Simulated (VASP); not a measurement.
In:

```
CELL_PARAMETERS angstrom
0.00000 2.39561 2.39561
2.39561 0.00000 2.39561
2.39561 2.39561 0.00000
ATOMIC_POSITIONS crystal
In 0.00000 0.00000 0.00000
```

Base run:

| Property | Result |
| --- | --- |
| Program | VASP 6.6.1 |
| Functional | r2SCAN |
| Potentials or basis | VASP PAW PBE potentials, release 64 (In_d) |
| Cutoff | 520 eV |
| k mesh | 15 × 15 × 15 |
| Occupations | fermi-dirac, width 0.05 eV |
| Spin | no spin polarisation |

Its results: pressure -1.7 GPa.

Question: The run is repeated on the same cell with these changes: functional from r2SCAN to PBEsol. What comes out?

Answer: Pressure -2.7 GPa.

Caveats: the PAW data sets were made with another functional, which shifts forces and pressure a little.

Run times: of two timed runs behind this, the shorter took 15 s of wall time and the longer 96 s, on one MPI rank of Intel Xeon 6975P-C (Granite Rapids). The hosts were shared with other jobs, which can slow a run.
